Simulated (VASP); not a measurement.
# VN in VASP: single point with PBEsol

Aim: the single point of VN with PBEsol.

All numbers are computed with VASP 6.6.1; they aren't measurements. Logs are shortened: lines on timing, memory, paths and dates and some standing lists are left out, and cuts for length are marked.

### 1 The cell of the first run

The cell holds a slab with vacuum, 14 atoms: a = 2.880 Å, b = 2.880 Å, c = 27.219 Å, α = 90.00°, β = 90.00°, γ = 90.00°.

### 2 Single point, PBEsol

INCAR

```
PREC = Accurate ; ENCUT = 520
EDIFF = 1E-7 ; ISMEAR = 0
SIGMA = 0.1 ; LREAL = False
LASPH = True ; NELM = 80
ALGO = Normal ; ISIF = 2
LWAVE = False ; LCHARG = False
LDIPOL = True ; IDIPOL = 3
DIPOL = 0.5 0.5 0.500 ; GGA = PS
NBANDS = 76
```

KPOINTS

```
Automatic mesh
0
Gamma
  12 12 1
```

POSCAR

```
VN
1.0
    2.8799338846      0.0000000000      0.0000000000
    0.0000000000      2.8799338846      0.0000000000
    0.0000000000      0.0000000000     27.2185246752
V N
7 7
Direct
    0.5000000000      0.5000000000      0.2755476312
    0.0000000000      0.0000000000      0.3503650875
    0.5000000000      0.5000000000      0.4251825437
    0.0000000000      0.0000000000      0.5000000000
    0.5000000000      0.5000000000      0.5748174563
    0.0000000000      0.0000000000      0.6496349125
    0.5000000000      0.5000000000      0.7244523688
    0.0000000000      0.0000000000      0.2755476312
    0.5000000000      0.5000000000      0.3503650875
    0.0000000000      0.0000000000      0.4251825437
    0.5000000000      0.5000000000      0.5000000000
    0.0000000000      0.0000000000      0.5748174563
    0.5000000000      0.5000000000      0.6496349125
    0.0000000000      0.0000000000      0.7244523688
```

Potentials or basis: VASP PAW PBE potentials, release 64 (V_sv, N).

Launch:

```bash
$ cat potpaw_PBE.64/V_sv/POTCAR potpaw_PBE.64/N/POTCAR > POTCAR
$ mpirun -np 1 vasp_std > vasp.out
```

OUTCAR:

```text
PREC = Accurate
   ENCUT = 520
   EDIFF = 1E-7
   ISMEAR = 0
   LREAL = False
   LASPH = True
   NELM = 80
   ISIF = 2
   GGA = PS

 ion  position               nearest neighbor table
   1  0.500  0.500  0.276-   8 2.04   8 2.04   8 2.04   8 2.04   9 2.04   2 2.88   2 2.88   2 2.88
                             2 2.88
   2  0.000  0.000  0.350-  10 2.04   9 2.04   9 2.04   9 2.04   9 2.04   8 2.04   3 2.88   3 2.88
                             3 2.88   3 2.88   1 2.88   1 2.88   1 2.88   1 2.88
   3  0.500  0.500  0.425-   9 2.04  10 2.04  10 2.04  10 2.04  10 2.04  11 2.04   2 2.88   2 2.88
                             2 2.88   2 2.88   4 2.88   4 2.88   4 2.88   4 2.88
   4  0.000  0.000  0.500-  11 2.04  11 2.04  11 2.04  11 2.04  12 2.04  10 2.04   5 2.88   5 2.88
                             3 2.88   5 2.88   3 2.88   3 2.88   5 2.88   3 2.88
   5  0.500  0.500  0.575-  13 2.04  12 2.04  12 2.04  12 2.04  12 2.04  11 2.04   6 2.88   6 2.88
                             6 2.88   6 2.88   4 2.88   4 2.88   4 2.88   4 2.88
   6  0.000  0.000  0.650-  12 2.04  13 2.04  13 2.04  13 2.04  13 2.04  14 2.04   5 2.88   5 2.88
                             5 2.88   5 2.88   7 2.88   7 2.88   7 2.88   7 2.88
   7  0.500  0.500  0.724-  14 2.04  14 2.04  14 2.04  14 2.04  13 2.04   6 2.88   6 2.88   6 2.88
                             6 2.88
   8  0.000  0.000  0.276-   1 2.04   1 2.04   1 2.04   1 2.04   2 2.04
   9  0.500  0.500  0.350-   3 2.04   2 2.04   2 2.04   2 2.04   2 2.04   1 2.04
  10  0.000  0.000  0.425-   2 2.04   3 2.04   3 2.04   3 2.04   3 2.04   4 2.04
  11  0.500  0.500  0.500-   4 2.04   4 2.04   4 2.04   4 2.04   5 2.04   3 2.04
  12  0.000  0.000  0.575-   6 2.04   5 2.04   5 2.04   5 2.04   5 2.04   4 2.04
  13  0.500  0.500  0.650-   5 2.04   6 2.04   6 2.04   6 2.04   6 2.04   7 2.04
  14  0.000  0.000  0.724-   7 2.04   7 2.04   7 2.04   7 2.04   6 2.04

  LATTYP: Found a simple tetragonal cell.
 ALAT       =     2.8799338846
 C/A-ratio  =     9.4510935896

  Lattice vectors:

 A1 = (   2.8799338846,   0.0000000000,   0.0000000000)
 A2 = (   0.0000000000,   2.8799338846,   0.0000000000)
 A3 = (   0.0000000000,   0.0000000000,  27.2185246752)

Analysis of symmetry for initial positions (statically):
=====================================================================
 Subroutine PRICEL returns:
 Original cell was already a primitive cell.

 Routine SETGRP: Setting up the symmetry group for a
 simple tetragonal supercell.

 Subroutine GETGRP returns: Found 16 space group operations
 (whereof 16 operations were pure point group operations)
 out of a pool of 16 trial point group operations.

The static configuration has the point symmetry D_4h.

Analysis of symmetry for dynamics (positions and initial velocities):
=====================================================================
 Subroutine PRICEL returns:
 Original cell was already a primitive cell.

 Routine SETGRP: Setting up the symmetry group for a
 simple tetragonal supercell.

 Subroutine GETGRP returns: Found 16 space group operations
 (whereof 16 operations were pure point group operations)
 out of a pool of 16 trial point group operations.

The dynamic configuration has the point symmetry D_4h.

 Subroutine INISYM returns: Found 16 space group operations
 (whereof 16 operations are pure point group operations),
 and found     1 'primitive' translations

----------------------------------------------------------------------------------------

                                     Primitive cell

  volume of cell :     225.7510

  direct lattice vectors                    reciprocal lattice vectors
     2.879933885  0.000000000  0.000000000     0.347230193  0.000000000  0.000000000
     0.000000000  2.879933885  0.000000000     0.000000000  0.347230193  0.000000000
     0.000000000  0.000000000 27.218524675     0.000000000  0.000000000  0.036739684

  length of vectors
     2.879933885  2.879933885 27.218524675     0.347230193  0.347230193  0.036739684

  position of ions in fractional coordinates (direct lattice)
     0.500000000  0.500000000  0.275547631
     0.000000000  0.000000000  0.350365088
     0.500000000  0.500000000  0.425182544
     0.000000000  0.000000000  0.500000000
     0.500000000  0.500000000  0.574817456
[... 50 lines left out ...]

 Found     28 irreducible k-points:

 Following reciprocal coordinates:
            Coordinates               Weight
  0.000000  0.000000  0.000000      1.000000
  0.083333  0.000000  0.000000      4.000000
  0.166667  0.000000  0.000000      4.000000
  0.250000  0.000000  0.000000      4.000000
  0.333333  0.000000  0.000000      4.000000
  0.416667  0.000000  0.000000      4.000000
[... 16 lines left out ...]
  0.333333  0.333333  0.000000      4.000000
  0.416667  0.333333  0.000000      8.000000
 [... further k-points ...]
   k-points           NKPTS =     28   k-points in BZ     NKDIM =     28   number of bands    NBANDS=     76
   number of dos      NEDOS =    301   number of ions     NIONS =     14
   total plane-waves  NPLWV = 120960
   dimension x,y,z NGX =    24 NGY =   24 NGZ =  210
   dimension x,y,z NGXF=    48 NGYF=   48 NGZF=  420
   ions per type =               7   7
   NGX,Y,Z   is equivalent  to a cutoff of  13.85, 13.85, 12.83 a.u.
   NGXF,Y,Z  is equivalent  to a cutoff of  27.71, 27.71, 25.65 a.u.
 SYSTEM =  unknown system
   PREC   = accura    normal or accurate (medium, high low for compatibility)
   ISTART =      0    job   : 0-new  1-cont  2-samecut
   ICHARG =      2    charge: 1-file 2-atom 10-const
   ISPIN  =      1    spin polarized calculation?
   LNONCOLLINEAR =      F non collinear calculations
   LSORBIT =      F    spin-orbit coupling
   LASPH  =      T    aspherical Exc in radial PAW
   ENCUT  =  520.0 eV  38.22 Ry    6.18 a.u.   5.35  5.35 50.61*2*pi/ulx,y,z
   NELM   =     80;   NELMIN=  2; NELMDL= -5     # of ELM steps
   EDIFF  = 0.1E-06   stopping-criterion for ELM
   LREAL  =      F    real-space projection
   EDIFFG = 0.1E-05   stopping-criterion for IOM
   NSW    =      0    number of steps for IOM
   IBRION =     -1    ionic relax: 0-MD 1-quasi-New 2-CG
   NFREE  =      0    steps in history (QN), initial steepest desc. (CG)
   ISIF   =      2    stress and relaxation
   ISYM   =      2    0-nonsym 1-usesym 2-fastsym
   POTIM  = 0.5000    time-step for ionic-motion
   TEBEG  =    0.0;   TEEND  =   0.0 temperature during run
   PSTRESS=    0.0 pullay stress
   NELECT =     126.0000    total number of electrons
   NUPDOWN=      -1.0000    fix difference up-down
   EMIN   =  10.00;   EMAX   =-10.00  energy-range for DOS
   EFERMI =   0.00;   METHOD = LEGACY
   ISMEAR =     0;   SIGMA  =   0.10  broadening in eV -4-tet -1-fermi 0-gaus
   EFERMI_NEDOS =   21; number of points for ismear=-14 and -15
   IALGO  =     38    algorithm
   IMIX   =      4    mixing-type and parameters
     AMIX     =   0.40;   BMIX     =  1.00
     AMIX_MAG =   1.60;   BMIX_MAG =  1.00
  volume/ion in A,a.u.               =      16.13       108.82
  Fermi-wavevector in a.u.,A,eV,Ry     =   1.347892  2.547147 24.719245  1.816813
  Thomas-Fermi vector in A             =   2.475606
   LORBIT       =      0    0 simple, 1 ext, 2 COOP (PROOUT), +10 PAW based schemes
   GGA     = PS    functional components
   LHFCALC =     F    Hartree Fock is set to
   AEXX    =    0.0000 exact exchange contribution
   IVDW    =     0    specifies the selected vdW correction
   LEPSILON=     F    determine dielectric tensor
   LRPA    =     F    only Hartree local field effects (RPA)
 non-spin polarized calculation
 Gauss-broadening in eV      SIGMA  =   0.10
  energy-cutoff  :      520.00
  volume of cell :      225.75
 maximum number of plane-waves:      6135
 NGX is ok and might be reduce to    24
   NGX = 11   NGY = 11   NGZ =101

 dipolmoment           0.000000      0.000000      0.000000 electrons x Angstroem

 number of electron     125.9999970 magnetization

 dipolmoment           0.000000      0.000000     -0.000000 electrons x Angstroem

 Free energy of the ion-electron system (eV)
  ---------------------------------------------------
  ext. energy  EPLUGINS =         0.00000000
  ---------------------------------------------------
  free energy    TOTEN  =      -142.29211802 eV

  energy without entropy =     -142.22725068  energy(sigma->0) =     -142.25968435

 E-fermi :   4.8680     XC(G=0):  -8.0737

 val. band max:        4.8677790677   @ k =   0.4167   0.2500   0.0000
 cond. band min:       4.8713701418   @ k =   0.3333   0.1667   0.0000
 fundamental gap:      0.0035910741
 Fermi energy:         4.8679930097

 k-point     1 :       0.0000    0.0000    0.0000
  band No.  band energies     occupation
      1     -60.2844      2.00000
      2     -60.2596      2.00000
      3     -60.2010      2.00000
      4     -60.1799      2.00000
      5     -60.1753      2.00000
      6     -60.1244      2.00000
[... 1861 lines left out ...]
     74       6.2612      0.00000
     75       6.2750      0.00000

 [... further k-points ...]

 [bands above 75 left out]

------------------------ aborting loop because EDIFF is reached ----------------------------------------

 vacuum level on the upper side and lower side of the slab       (xc-potential included)        -0.161        -0.161

  FORCE on cell =-STRESS in cart. coord.  units (eV):
  Direction    XX          YY          ZZ          XY          YZ          ZX
  --------------------------------------------------------------------------------------
  -------------------------------------------------------------------------------------
  Total       -5.9481785     -5.9481785     -2.3284108      0.0000000      0.0000000      0.0000000
  in kB      -42.2148214    -42.2148214    -16.5249662      0.0000000      0.0000000      0.0000000
  external PRESSURE =     -33.6515364 kB  Pullay stress =       0.0000000 kB

 VOLUME and BASIS-vectors are now :
 -----------------------------------------------------------------------------
  energy-cutoff  :      520.00
  volume of cell :      225.75
      direct lattice vectors                 reciprocal lattice vectors
     2.879933885  0.000000000  0.000000000     0.347230193  0.000000000  0.000000000
     0.000000000  2.879933885  0.000000000     0.000000000  0.347230193  0.000000000
     0.000000000  0.000000000 27.218524675     0.000000000  0.000000000  0.036739684

 POSITION                                       TOTAL-FORCE (eV/Angst)
 -----------------------------------------------------------------------------------
      1.43997      1.43997      7.50000         0.000000     -0.000000      2.498983
      0.00000      0.00000      9.53642         0.000000      0.000000     -0.188346
      1.43997      1.43997     11.57284         0.000000     -0.000000      0.242653
      0.00000      0.00000     13.60926         0.000000      0.000000     -0.000000
      1.43997      1.43997     15.64568         0.000000     -0.000000     -0.242653
      0.00000      0.00000     17.68210         0.000000      0.000000      0.188346
      1.43997      1.43997     19.71852        -0.000000     -0.000000     -2.498983
      0.00000      0.00000      7.50000        -0.000000      0.000000     -1.562540
      1.43997      1.43997      9.53642        -0.000000      0.000000     -1.134403
      0.00000      0.00000     11.57284        -0.000000      0.000000      0.132060
      1.43997      1.43997     13.60926         0.000000      0.000000     -0.000000
      0.00000      0.00000     15.64568         0.000000      0.000000     -0.132060
      1.43997      1.43997     17.68210         0.000000      0.000000      1.134403
      0.00000      0.00000     19.71852         0.000000      0.000000      1.562540
 -----------------------------------------------------------------------------------
    total drift:                                0.000000      0.000000     -0.000000

  FREE ENERGIE OF THE ION-ELECTRON SYSTEM (eV)
  ---------------------------------------------------
  free  energy   TOTEN  =      -142.2921180205 eV

  energy  without entropy=     -142.2272506774  energy(sigma->0) =     -142.25968435

 vacuum level on the upper side and lower side of the slab         8.127         8.127
```

Wall time 30 min (1 thread of Intel Xeon Platinum 8259CL at 2.50GHz (Skylake/Cascade Lake), shared host); peak memory 0.53 GiB.

Results:

| Item | Value |
| --- | --- |
| Free energy | -142.2921 eV |
| Largest force | 2.499 eV/Å |
| Band gap on the k mesh | zero (band 63 reaches 5.38 eV, above the bottom of band 64 at 3.65 eV) |

Forces on the atoms (eV/Å):
```
V    0.000  0.000  2.499
V    0.000  0.000 -0.188
V    0.000  0.000  0.243
V    0.000  0.000  0.000
V    0.000  0.000 -0.243
V    0.000  0.000  0.188
V    0.000  0.000 -2.499
N    0.000  0.000 -1.563
N    0.000  0.000 -1.134
N    0.000  0.000  0.132
N    0.000  0.000  0.000
N    0.000  0.000 -0.132
N    0.000  0.000  1.134
N    0.000  0.000  1.563
```

Caveat: the PAW data sets were made with another functional, which shifts forces and pressure a little; the run has no spin polarisation. With open d or f shells a metallic result of PBEsol can be an artefact of self-interaction; +U or a hybrid may open a gap.
